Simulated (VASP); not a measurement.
Input of a VASP 6.6.1 run:

File INCAR:

```
ALGO = Normal ; EDIFF = 1E-6
ENCUT = 500 ; GGA = PE
GGA_COMPAT = F ; ISIF = 2
ISMEAR = -1 ; LASPH = T
LCHARG = F ; LREAL = F
LWAVE = F ; NBANDS = 10
NELM = 120 ; PREC = Accurate
SIGMA = 0.05
```

KPOINTS

```
k-points
0
Gamma
  16 16 16
```

POSCAR

```
Cl
1.0
    0.0000000000      2.0505866996      2.0505866996
    2.0505866996      0.0000000000      2.0505866996
    2.0505866996      2.0505866996      0.0000000000
Cl
1
Direct
    0.0000000000      0.0000000000      0.0000000000
```

Potentials or basis: VASP PAW PBE potentials, release 64 (Cl).

Command:

```sh
$ cat potpaw_PBE.64/Cl/POTCAR > POTCAR
$ mpirun -np 1 vasp_std > vasp.out
```

(1) Estimate the pressure.

(2) Estimate the band gap on the k mesh.

Results:

(1) 10.8 GPa.

(2) zero (an odd number of electrons rules out a gap without spin polarisation).

Caveat: the cell stands under pressure; an odd number of electrons without spin polarisation forces a metal; a magnetic or distorted state may lie lower.

Timing: the PBE single point behind this took 11 s of wall time on one MPI rank of Intel Xeon 8481C. The host was shared with other jobs, which can slow a run.
